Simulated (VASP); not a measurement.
# Na (P6_3/mmc) in VASP: a series of runs

The runs below take Na through single point, with PBE.

Program: VASP 6.6.1. These are calculated values, not measurements. Logs are shortened: lines on timing, memory, paths and dates and some standing lists are left out, and cuts for length are marked.

## 1. The cell of the first run

Symmetry: P6_3/mmc, No. 194, hexagonal system. Conventional cell: a = 3.792 Å, b = 3.792 Å, c = 6.195 Å, α = 90.00°, β = 90.00°, γ = 120.00°. Within 5.0 Å of Na (site symmetry -6m2) lie 12 Na at 3.79 Å.

This isn't the form of Na at room conditions, which is bcc.

## 2. Single point, PBE (38.57 Å³/atom)

The input, INCAR:

```
SYSTEM = Na
ALGO = Normal
EDIFF = 1E-6
ENCUT = 520
GGA = PE
ISIF = 2
ISMEAR = -1
LASPH = .TRUE.
LCHARG = .FALSE.
LREAL = .FALSE.
LWAVE = .FALSE.
NBANDS = 14
NELM = 100
PREC = Accurate
SIGMA = 0.05
```

The input, KPOINTS:

```
k-points
0
G
  13 13 7
  0 0 0
```

The input, POSCAR:

```
Na
1.0
    3.7919487511      0.0000000000      0.0000000000
   -1.8959743756      3.2839239483      0.0000000000
    0.0000000000      0.0000000000      6.1947561546
Na
2
Direct
    0.3333333333      0.6666666667      0.2500000000
    0.6666666667      0.3333333333      0.7500000000
```

Potentials or basis: VASP PAW PBE potentials, release 64 (Na_pv).

Started as:

```console
$ cat potpaw_PBE.64/Na_pv/POTCAR > POTCAR
$ mpirun -np 1 vasp_std > vasp.out
```

OUTCAR:

```text
SYSTEM = Na
   EDIFF = 1E-6
   ENCUT = 520
   GGA = PE
   ISIF = 2
   ISMEAR = -1
   LASPH = .TRUE.
   LREAL = .FALSE.
   NELM = 100
   PREC = Accurate

 ion  position               nearest neighbor table
   1  0.333  0.667  0.250-
   2  0.667  0.333  0.750-

  LATTYP: Found a hexagonal cell.
 ALAT       =     3.7919487511
 C/A-ratio  =     1.6336603054

  Lattice vectors:

 A1 = (   3.7919487511,   0.0000000000,   0.0000000000)
 A2 = (  -1.8959743756,   3.2839239483,   0.0000000000)
 A3 = (   0.0000000000,   0.0000000000,   6.1947561546)

Analysis of symmetry for initial positions (statically):
=====================================================================
 Subroutine PRICEL returns:
 Original cell was already a primitive cell.

 Routine SETGRP: Setting up the symmetry group for a
 hexagonal supercell.

 Subroutine GETGRP returns: Found 24 space group operations
 (whereof 12 operations were pure point group operations)
 out of a pool of 24 trial point group operations.

The static configuration has the point symmetry D_3d.
 The point group associated with its full space group is D_6h.

Analysis of symmetry for dynamics (positions and initial velocities):
=====================================================================
 Subroutine PRICEL returns:
 Original cell was already a primitive cell.

 Routine SETGRP: Setting up the symmetry group for a
 hexagonal supercell.

 Subroutine GETGRP returns: Found 24 space group operations
 (whereof 12 operations were pure point group operations)
 out of a pool of 24 trial point group operations.

The dynamic configuration has the point symmetry D_3d.
 The point group associated with its full space group is D_6h.

 Subroutine INISYM returns: Found 24 space group operations
 (whereof 12 operations are pure point group operations),
 and found     1 'primitive' translations

----------------------------------------------------------------------------------------

                                     Primitive cell

  volume of cell :      77.1400

  direct lattice vectors                    reciprocal lattice vectors
     3.791948751  0.000000000  0.000000000     0.263716644  0.152256876  0.000000000
    -1.895974376  3.283923948  0.000000000     0.000000000  0.304513751  0.000000000
     0.000000000  0.000000000  6.194756155     0.000000000  0.000000000  0.161426854

  length of vectors
     3.791948751  3.791948751  6.194756155     0.304513751  0.304513751  0.161426854

  position of ions in fractional coordinates (direct lattice)
     0.333333333  0.666666667  0.250000000
     0.666666667  0.333333333  0.750000000

  ion indices of the primitive-cell ions
   primitive index   ion index
                 1           1
                 2           2

----------------------------------------------------------------------------------------

 KPOINTS: k-points

Automatic generation of k-mesh.
 Grid dimensions read from file:
 generate k-points for:   13   13    7

 Generating k-lattice:

  Cartesian coordinates                     Fractional coordinates (reciprocal lattice)
     0.020285896  0.011712067  0.000000000     0.076923077  0.000000000  0.000000000
     0.000000000  0.023424135  0.000000000     0.000000000  0.076923077  0.000000000
     0.000000000  0.000000000  0.023060979     0.000000000  0.000000000  0.142857143

  Length of vectors
     0.023424135  0.023424135  0.023060979

  Shift w.r.t. Gamma in fractional coordinates (k-lattice)
     0.000000000  0.000000000  0.000000000

 Subroutine IBZKPT returns following result:
 ===========================================

 Found     84 irreducible k-points:

 Following reciprocal coordinates:
            Coordinates               Weight
  0.000000  0.000000  0.000000      1.000000
  0.076923 -0.000000  0.000000      6.000000
  0.153846 -0.000000  0.000000      6.000000
  0.230769 -0.000000  0.000000      6.000000
  0.307692 -0.000000  0.000000      6.000000
  0.384615 -0.000000  0.000000      6.000000
[... 16 lines left out ...]
  0.076923 -0.000000  0.142857     12.000000
  0.153846 -0.000000  0.142857     12.000000
 [... further k-points ...]
   k-points           NKPTS =     84   k-points in BZ     NKDIM =     84   number of bands    NBANDS=     14
   number of dos      NEDOS =    301   number of ions     NIONS =      2
   total plane-waves  NPLWV =  37632
   dimension x,y,z NGX =    28 NGY =   28 NGZ =   48
   dimension x,y,z NGXF=    56 NGYF=   56 NGZF=   96
   ions per type =               2
   NGX,Y,Z   is equivalent  to a cutoff of  12.28, 12.28, 12.88 a.u.
   NGXF,Y,Z  is equivalent  to a cutoff of  24.55, 24.55, 25.76 a.u.
 SYSTEM =  Na
   PREC   = accura    normal or accurate (medium, high low for compatibility)
   ISTART =      0    job   : 0-new  1-cont  2-samecut
   ICHARG =      2    charge: 1-file 2-atom 10-const
   ISPIN  =      1    spin polarized calculation?
   LNONCOLLINEAR =      F non collinear calculations
   LSORBIT =      F    spin-orbit coupling
   LASPH  =      T    aspherical Exc in radial PAW
   ENCUT  =  520.0 eV  38.22 Ry    6.18 a.u.   7.05  7.05 11.52*2*pi/ulx,y,z
   NELM   =    100;   NELMIN=  2; NELMDL= -5     # of ELM steps
   EDIFF  = 0.1E-05   stopping-criterion for ELM
   LREAL  =      F    real-space projection
   EDIFFG = 0.1E-04   stopping-criterion for IOM
   NSW    =      0    number of steps for IOM
   IBRION =     -1    ionic relax: 0-MD 1-quasi-New 2-CG
   NFREE  =      0    steps in history (QN), initial steepest desc. (CG)
   ISIF   =      2    stress and relaxation
   ISYM   =      2    0-nonsym 1-usesym 2-fastsym
   POTIM  = 0.5000    time-step for ionic-motion
   TEBEG  =    0.0;   TEEND  =   0.0 temperature during run
   PSTRESS=    0.0 pullay stress
   NELECT =      14.0000    total number of electrons
   NUPDOWN=      -1.0000    fix difference up-down
   EMIN   =  10.00;   EMAX   =-10.00  energy-range for DOS
   EFERMI =   0.00;   METHOD = LEGACY
   ISMEAR =    -1;   SIGMA  =   0.05  broadening in eV -4-tet -1-fermi 0-gaus
   EFERMI_NEDOS =   21; number of points for ismear=-14 and -15
   IALGO  =     38    algorithm
   IMIX   =      4    mixing-type and parameters
     AMIX     =   0.40;   BMIX     =  1.00
     AMIX_MAG =   1.60;   BMIX_MAG =  1.00
  volume/ion in A,a.u.               =      38.57       260.28
  Fermi-wavevector in a.u.,A,eV,Ry     =   0.926882  1.751552 11.688894  0.859109
  Thomas-Fermi vector in A             =   2.052892
   LORBIT       =      0    0 simple, 1 ext, 2 COOP (PROOUT), +10 PAW based schemes
   GGA     = PE    functional components
   LHFCALC =     F    Hartree Fock is set to
   AEXX    =    0.0000 exact exchange contribution
   IVDW    =     0    specifies the selected vdW correction
   LEPSILON=     F    determine dielectric tensor
   LRPA    =     F    only Hartree local field effects (RPA)
 non-spin polarized calculation
  energy-cutoff  :      520.00
  volume of cell :       77.14
 maximum number of plane-waves:      2096
   NGX = 15   NGY = 15   NGZ = 23

 number of electron      14.0000018 magnetization

 Free energy of the ion-electron system (eV)
  ---------------------------------------------------
  ext. energy  EPLUGINS =         0.00000000
  ---------------------------------------------------
  free energy    TOTEN  =        -2.62308647 eV

  energy without entropy =       -2.61511331  energy(sigma->0) =       -2.61909989

 E-fermi :   0.2109     XC(G=0):  -6.3994

 val. band max:        0.1650570834   @ k =   0.3077   0.2308   0.1429
 cond. band min:       0.2370174468   @ k =   0.1538  -0.0000   0.1429
 fundamental gap:      0.0719603634
 Fermi energy:         0.2109389120

 k-point     1 :       0.0000    0.0000    0.0000
  band No.  band energies     occupation
      1     -24.7409      2.00000
      2     -24.7154      2.00000
      3     -24.7154      2.00000
      4     -24.7112      2.00000
      5     -24.7112      2.00000
      6     -24.7107      2.00000
      7      -2.9796      2.00000
      8       0.7672      0.00003
      9       1.1343      0.00000
     10       9.9806      0.00000
     11       9.9806      0.00000
     12      10.2961      0.00000
     13      10.2962      0.00000
     14      10.4725      0.00000

 k-point     2 :       0.0769   -0.0000    0.0000
  band No.  band energies     occupation
      1     -24.7403      2.00000
      2     -24.7167      2.00000
      3     -24.7158      2.00000
      4     -24.7125      2.00000
      5     -24.7114      2.00000
      6     -24.7109      2.00000
      7      -2.8944      2.00000
      8       0.8433      0.00001
      9       1.2176      0.00000
     10       8.4780      0.00000
     11       9.2869      0.00000
     12       9.7200      0.00000
     13      11.0885      0.00000
     14      11.2096      0.00000

 k-point     3 :       0.1538   -0.0000    0.0000
  band No.  band energies     occupation
      1     -24.7387      2.00000
      2     -24.7203      2.00000
      3     -24.7170      2.00000
      4     -24.7162      2.00000
      5     -24.7120      2.00000
      6     -24.7116      2.00000
      7      -2.6395      2.00000
      8       1.0717      0.00000
      9       1.4650      0.00000
     10       6.7690      0.00000
     11       8.5895      0.00000
     12       8.8408      0.00000
     13      10.0979      0.00000
     14      10.9214      0.00000

 k-point     4 :       0.2308   -0.0000    0.0000
  band No.  band energies     occupation
      1     -24.7362      2.00000
      2     -24.7255      2.00000
      3     -24.7214      2.00000
      4     -24.7185      2.00000
      5     -24.7130      2.00000
      6     -24.7127      2.00000
      7      -2.2173      2.00000
      8       1.4530      0.00000
      9       1.8651      0.00000
     10       5.1759      0.00000
     11       7.9674      0.00000
     12       8.0276      0.00000
     13       8.4819      0.00000
     14       9.8512      0.00000

 k-point     5 :       0.3077   -0.0000    0.0000
  band No.  band energies     occupation
      1     -24.7332      2.00000
      2     -24.7310      2.00000
      3     -24.7268      2.00000
      4     -24.7202      2.00000
      5     -24.7143      2.00000
      6     -24.7140      2.00000
      7      -1.6318      2.00000
      8       1.9882      0.00000
      9       2.3629      0.00000
     10       3.7707      0.00000
     11       7.0090      0.00000
[... 276 lines left out ...]
 k-point    22 :       0.0000    0.0000    0.1429
  band No.  band energies     occupation
      1     -24.7394      2.00000
      2     -24.7152      2.00000
      3     -24.7152      2.00000
      4     -24.7122      2.00000
      5     -24.7114      2.00000
      6     -24.7114      2.00000
      7      -2.8970      2.00000
      8      -0.0844      1.99458
      9       2.1270      0.00000
     10       9.7076      0.00000
     11      10.0439      0.00000
     12      10.0439      0.00000
     13      10.3446      0.00000
     14      10.3446      0.00000

 k-point    23 :       0.0769   -0.0000    0.1429
  band No.  band energies     occupation
      1     -24.7389      2.00000
      2     -24.7165      2.00000
      3     -24.7156      2.00000
      4     -24.7134      2.00000
      5     -24.7117      2.00000
      6     -24.7116      2.00000
      7      -2.8119      2.00000
      8      -0.0039      1.97313
      9       2.2054      0.00000
     10       8.5337      0.00000
     11       9.3533      0.00000
     12       9.6497      0.00000
     13      10.0329      0.00000
     14      11.0568      0.00000

 k-point    24 :       0.1538   -0.0000    0.1429
  band No.  band energies     occupation
      1     -24.7375      2.00000
      2     -24.7200      2.00000
      3     -24.7171      2.00000
      4     -24.7167      2.00000
      5     -24.7123      2.00000
      6     -24.7123      2.00000
      7      -2.5573      2.00000
      8       0.2370      0.74497
      9       2.4385      0.00000
     10       6.8396      0.00000
     11       8.6575      0.00000
     12       8.7572      0.00000
     13       9.5440      0.00000
     14      10.5092      0.00000

 [... further k-points ...]

------------------------ aborting loop because EDIFF is reached ----------------------------------------

  FORCE on cell =-STRESS in cart. coord.  units (eV):
  Direction    XX          YY          ZZ          XY          YZ          ZX
  --------------------------------------------------------------------------------------
  -------------------------------------------------------------------------------------
  Total       -0.1550858     -0.1550858     -0.1000346      0.0000000      0.0000000      0.0000000
  in kB       -3.2210895     -3.2210895     -2.0776916      0.0000000      0.0000000      0.0000000
  external PRESSURE =      -2.8399568 kB  Pullay stress =       0.0000000 kB

 VOLUME and BASIS-vectors are now :
 -----------------------------------------------------------------------------
  energy-cutoff  :      520.00
  volume of cell :       77.14
      direct lattice vectors                 reciprocal lattice vectors
     3.791948751  0.000000000  0.000000000     0.263716644  0.152256876  0.000000000
    -1.895974376  3.283923948  0.000000000     0.000000000  0.304513751  0.000000000
     0.000000000  0.000000000  6.194756155     0.000000000  0.000000000  0.161426854

 POSITION                                       TOTAL-FORCE (eV/Angst)
 -----------------------------------------------------------------------------------
     -0.00000      2.18928      1.54869        -0.000000      0.000000     -0.000000
      1.89597      1.09464      4.64607         0.000000     -0.000000      0.000000
 -----------------------------------------------------------------------------------
    total drift:                               -0.000000      0.000000      0.000000

  FREE ENERGIE OF THE ION-ELECTRON SYSTEM (eV)
  ---------------------------------------------------
  free  energy   TOTEN  =        -2.6230864659 eV

  energy  without entropy=       -2.6151133073  energy(sigma->0) =       -2.61909989
```

Run time: 57 s. Hardware: 1 thread of Oxide Virtual Turin-like, shared host; peak memory 0.18 GiB.

Results:

* Free energy: -2.6231 eV
* Pressure: -0.3 GPa
* Band gap on the k mesh: zero (bands 7 and 8 overlap by 3.30 eV)

Levels at points of the mesh, in eV from the Fermi level:
| k point | band 3 | band 4 | band 5 | band 6 | band 7 | band 8 | band 9 | band 10 | band 11 | band 12 |
| --- | --- | --- | --- | --- | --- | --- | --- | --- | --- | --- |
| (0.00, 0.00, 0.00) | -24.93 | -24.92 | -24.92 | -24.92 | -3.19 | 0.56 | 0.92 | 9.77 | 9.77 | 10.09 |

(Continued in part 2 of 2.)

The gap in the log of VASP goes by the Fermi energy; the results here count the filled bands.